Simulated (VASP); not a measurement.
**ZnS: single point with r2SCAN**

The system is ZnS.

```
CELL_PARAMETERS angstrom
2.64063 2.64063 0.00000
-2.64063 2.64063 0.00000
0.00000 2.64063 2.72685
ATOMIC_POSITIONS crystal
Zn 0.75000 0.25000 0.50000
S 0.00000 0.00000 0.00000
```

This cell differs from its parent crystal: in-plane strain -0.02.

```json
{"Program": "VASP 6.6.1", "Task": "single point", "Functional": "r2SCAN", "Potentials or basis": "VASP PAW PBE potentials, release 64 (Zn, S)", "Cutoff": "520 eV", "k mesh": "8 × 8 × 8", "Occupations": "gaussian, width 0.01 eV", "Spin": "no spin polarisation", "Dipole correction": "no", "Further INCAR settings": "ALGO = Normal; EDIFF = 1e-07; NBANDS = 16"}
```

```
Pressure               : 2.4 GPa
Band gap on the k mesh : 2.80 eV
```

Stress tensor (GPa, compression positive):
```
2.87 0.00 0.00
0.00 2.87 0.00
0.00 0.00 1.46
```

Levels at points of the mesh, in eV from the valence-band top:
| k point | band 7 | band 8 | band 9 | band 10 | band 11 | band 12 |
| --- | --- | --- | --- | --- | --- | --- |
| (0.00, 0.00, 0.00) | -0.13 | 0.00 | 0.00 | 2.80 | 6.84 | 6.84 |
| (0.50, 0.00, 0.00) | -5.68 | -1.08 | -0.89 | 3.83 | 7.20 | 7.48 |
| (0.50, 0.50, 0.00) | -4.74 | -2.56 | -2.48 | 3.54 | 4.32 | 12.13 |
| (0.00, 0.00, 0.50) | -4.93 | -2.34 | -2.34 | 3.73 | 4.65 | 11.75 |

Wall time 2.9 min on 1 thread of AMD EPYC 7R13 Processor (Zen 3) (shared host), peak memory 0.15 GiB.

Caveat: the cell differs from its parent crystal (in-plane strain -0.02); the PAW data sets were made with another functional, which shifts forces and pressure a little.
